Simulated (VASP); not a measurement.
**Ge: electric field gradients with PBE**

Ge:

```
Ge
1.0
     2.74776    0.00000    0.00000
     0.00000    2.74776    0.00000
     0.00000    0.00000    2.74776
Ge
1
Direct
  0.00000 0.00000 0.00000
```

This cell differs from its parent crystal: volume scaled by 1.04.

```
Program                : VASP 6.6.1
Task                   : electric field gradients
Functional             : PBE
Potentials or basis    : VASP PAW PBE potentials, release 64 (Ge_d)
Cutoff                 : 520 eV
k mesh                 : 13 × 13 × 13
Occupations            : fermi-dirac, width 0.05 eV
Spin                   : no spin polarisation
Dipole correction      : no
Further INCAR settings : ALGO = Normal; EDIFF = 1e-08; NBANDS = 13
```

The pressure is -2.4 GPa and the band gap on the k mesh is zero (band 7 reaches 11.87 eV, above the bottom of band 8 at 3.34 eV).

Levels at points of the mesh, in eV from the Fermi level:
| k point | band 3 | band 4 | band 5 | band 6 | band 7 | band 8 | band 9 | band 10 | band 11 | band 12 |
| --- | --- | --- | --- | --- | --- | --- | --- | --- | --- | --- |
| (0.00, 0.00, 0.00) | -24.48 | -24.48 | -24.48 | -12.47 | 6.31 | 6.31 | 6.31 | 9.81 | 9.81 | 11.96 |

Run time: 28 s on 1 thread of Intel Xeon 6975P-C, on a shared host, peak memory 0.13 GiB.

Caveat: without QUAD_EFG the Cq values of the log hold for a quadrupole moment of 1 mb, not for the nuclei.
